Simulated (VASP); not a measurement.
# SiO2 (P2_13) in VASP: a series of runs, part 2 of 2

VASP 6.6.1. Earlier steps stand in the parts before.

## 3. Single point, PBE

The input, INCAR:

```
SYSTEM = SiO2
  PREC = Accurate
  ENCUT = 520
  EDIFF = 1E-7
  ISMEAR = -1
  SIGMA = 0.01
  LREAL = Auto
  LASPH = .TRUE.
  NELM = 100
  ALGO = Normal
  ISIF = 2
  LWAVE = .FALSE.
  LCHARG = .FALSE.
  GGA = PE
  NBANDS = 82
```

The input, KPOINTS:

```
regular mesh
0
G
  4 4 4
  0 0 0
```

The input, POSCAR:

```
SiO2
1.0
    7.0817519600      0.0000000000      0.0000000000
    0.0000000000      7.0817519600      0.0000000000
    0.0000000000      0.0000000000      7.0817519600
Si O
8 16
Direct
    0.9771260133      0.5228739867      0.4771260133
    0.5228739867      0.4771260133      0.9771260133
    0.4771260133      0.9771260133      0.5228739867
    0.0228739867      0.0228739867      0.0228739867
    0.7141783255      0.7858216745      0.2141783255
    0.7858216745      0.2141783255      0.7141783255
    0.2141783255      0.7141783255      0.7858216745
    0.2858216745      0.2858216745      0.2858216745
    0.8607164192      0.3328260919      0.5326137714
    0.3607164192      0.1671739081      0.4673862286
    0.1392835808      0.8328260919      0.9673862286
    0.1671739081      0.4673862286      0.3607164192
    0.9673862286      0.1392835808      0.8328260919
    0.4673862286      0.3607164192      0.1671739081
    0.3328260919      0.5326137714      0.8607164192
    0.5326137714      0.8607164192      0.3328260919
    0.1541927351      0.1541927351      0.1541927351
    0.3458072649      0.8458072649      0.6541927351
    0.6541927351      0.3458072649      0.8458072649
    0.8458072649      0.6541927351      0.3458072649
    0.6392835808      0.6671739081      0.0326137714
    0.0326137714      0.6392835808      0.6671739081
    0.6671739081      0.0326137714      0.6392835808
    0.8328260919      0.9673862286      0.1392835808
```

Potentials or basis: VASP PAW PBE potentials, release 64 (Si, O).

Launch:

```bash
cat potpaw_PBE.64/Si/POTCAR potpaw_PBE.64/O/POTCAR > POTCAR
mpirun -np 1 vasp_std > vasp.out
```

OUTCAR:

```text
SYSTEM = SiO2
   PREC = Accurate
   ENCUT = 520
   EDIFF = 1E-7
   ISMEAR = -1
   LREAL = Auto
   LASPH = .TRUE.
   NELM = 100
   ISIF = 2
   GGA = PE

 ion  position               nearest neighbor table
   1  0.977  0.523  0.477-  20 1.61  12 1.63   9 1.63  22 1.63   7 3.07   8 3.07   6 3.07
   2  0.523  0.477  0.977-  19 1.61  15 1.63  14 1.63  21 1.63   7 3.07   8 3.07   5 3.07
   3  0.477  0.977  0.523-  18 1.61  16 1.63  10 1.63  23 1.63   6 3.07   8 3.07   5 3.07
   4  0.023  0.023  0.023-  17 1.61  13 1.63  11 1.63  24 1.63   6 3.07   7 3.07   5 3.07
   5  0.714  0.786  0.214-  20 1.61  16 1.62  21 1.62  24 1.62   3 3.07   4 3.07   2 3.07
   6  0.786  0.214  0.714-  19 1.61  13 1.62   9 1.62  23 1.62   3 3.07   4 3.07   1 3.07
   7  0.214  0.714  0.786-  18 1.61  22 1.62  11 1.62  15 1.62   2 3.07   4 3.07   1 3.07
   8  0.286  0.286  0.286-  17 1.61  14 1.62  10 1.62  12 1.62   2 3.07   3 3.07   1 3.07
   9  0.861  0.333  0.533-   6 1.62   1 1.63
  10  0.361  0.167  0.467-   8 1.62   3 1.63
  11  0.139  0.833  0.967-   7 1.62   4 1.63
  12  0.167  0.467  0.361-   8 1.62   1 1.63
  13  0.967  0.139  0.833-   6 1.62   4 1.63
  14  0.467  0.361  0.167-   8 1.62   2 1.63
[... 8 lines left out ...]
  23  0.667  0.033  0.639-   6 1.62   3 1.63
[... 226 lines left out ...]
      1     -19.4348      2.00000
      2     -18.5469      2.00000
      3     -18.5469      2.00000
      4     -18.5469      2.00000
      5     -18.5221      2.00000
      6     -18.5221      2.00000
[... 858 lines left out ...]
     75       9.2203      0.00000
     76       9.2203      0.00000
 [bands above 76 left out]

------------------------ aborting loop because EDIFF is reached ----------------------------------------

  FORCE on cell =-STRESS in cart. coord.  units (eV):
  Direction    XX          YY          ZZ          XY          YZ          ZX
  --------------------------------------------------------------------------------------
  -------------------------------------------------------------------------------------
  Total        2.7399949      2.7399949      2.7399949     -0.0000000     -0.0000000     -0.0000000
  in kB       12.3605616     12.3605616     12.3605616     -0.0000000     -0.0000000     -0.0000000
  external PRESSURE =      12.3605616 kB  Pullay stress =       0.0000000 kB

 VOLUME and BASIS-vectors are now :
 -----------------------------------------------------------------------------
  energy-cutoff  :      520.00
  volume of cell :      355.16
      direct lattice vectors                 reciprocal lattice vectors
     7.081751960  0.000000000  0.000000000     0.141207996  0.000000000  0.000000000
     0.000000000  7.081751960  0.000000000     0.000000000  0.141207996  0.000000000
     0.000000000  0.000000000  7.081751960     0.000000000  0.000000000  0.141207996

 POSITION                                       TOTAL-FORCE (eV/Angst)
 -----------------------------------------------------------------------------------
      6.91976      3.70286      3.37889        -0.029944      0.029944     -0.029944
      3.70286      3.37889      6.91976         0.029944     -0.029944     -0.029944
      3.37889      6.91976      3.70286        -0.029944     -0.029944      0.029944
      0.16199      0.16199      0.16199         0.029944      0.029944      0.029944
      5.05763      5.56499      1.51676        -0.002348      0.002348     -0.002348
      5.56499      1.51676      5.05763         0.002348     -0.002348     -0.002348
[... 16 lines left out ...]
      4.72476      0.23096      4.52725        -0.002548      0.003909     -0.002600
      5.89787      6.85079      0.98637         0.002548     -0.003909     -0.002600
 -----------------------------------------------------------------------------------
    total drift:                                0.000001      0.000001     -0.000000

  FREE ENERGIE OF THE ION-ELECTRON SYSTEM (eV)
  ---------------------------------------------------
  free  energy   TOTEN  =      -189.7528582624 eV

  energy  without entropy=     -189.7528582624  energy(sigma->0) =     -189.75285826
```

stdout:

```text
POSCAR found type information on POSCAR SiO
 POSCAR found :  2 types and      24 ions
 scaLAPACK will be used
 LDA part: xc-table for (Slater+PW92), standard interpolation
 POSCAR, INCAR and KPOINTS ok, starting setup
 FFT: planning ... GRIDC
 FFT: planning ... GRID_SOFT
 FFT: planning ... GRID
 WAVECAR not read
 entering main loop
```

Wall time 8 min (1 thread of Intel Xeon Platinum 8488C (Sapphire Rapids), shared host); peak memory 0.49 GiB.

Results:

```yaml
Free_energy: -189.7529 eV
Pressure: 1.2 GPa
Largest_force: 0.052 eV/Å
Band_gap_on_the_k_mesh: 5.75 eV (least direct gap 5.76 eV)
```

Forces in eV/Å, atoms in the order of the input:
```
Si  -0.030  0.030 -0.030
Si   0.030 -0.030 -0.030
Si  -0.030 -0.030  0.030
Si   0.030  0.030  0.030
Si  -0.002  0.002 -0.002
Si   0.002 -0.002 -0.002
Si  -0.002 -0.002  0.002
Si   0.002  0.002  0.002
O    0.003  0.003  0.004
O    0.003 -0.003 -0.004
O   -0.003  0.003 -0.004
O   -0.003 -0.004  0.003
O   -0.004 -0.003  0.003
O   -0.004  0.003 -0.003
O    0.003  0.004  0.003
O    0.004  0.003  0.003
O   -0.002 -0.002 -0.002
O    0.002  0.002 -0.002
O   -0.002  0.002  0.002
O    0.002 -0.002  0.002
O   -0.003 -0.003  0.004
O    0.004 -0.003 -0.003
O   -0.003  0.004 -0.003
O    0.003 -0.004 -0.003
```

Levels at points of the mesh, in eV from the valence-band top:
| k point | band 61 | band 62 | band 63 | band 64 | band 65 | band 66 | band 67 | band 68 |
| --- | --- | --- | --- | --- | --- | --- | --- | --- |
| (0.00, 0.00, 0.00) | -0.33 | -0.01 | -0.01 | -0.01 | 5.75 | 8.84 | 8.84 | 8.84 |
| (0.50, 0.00, 0.00) | -0.21 | -0.21 | -0.19 | -0.19 | 6.94 | 6.94 | 8.94 | 8.94 |
| (0.50, 0.50, 0.00) | -0.22 | -0.22 | -0.09 | -0.09 | 7.78 | 7.78 | 7.78 | 7.78 |
| (0.50, 0.50, 0.50) | 0.00 | 0.00 | 0.00 | 0.00 | 8.00 | 8.00 | 8.00 | 8.00 |
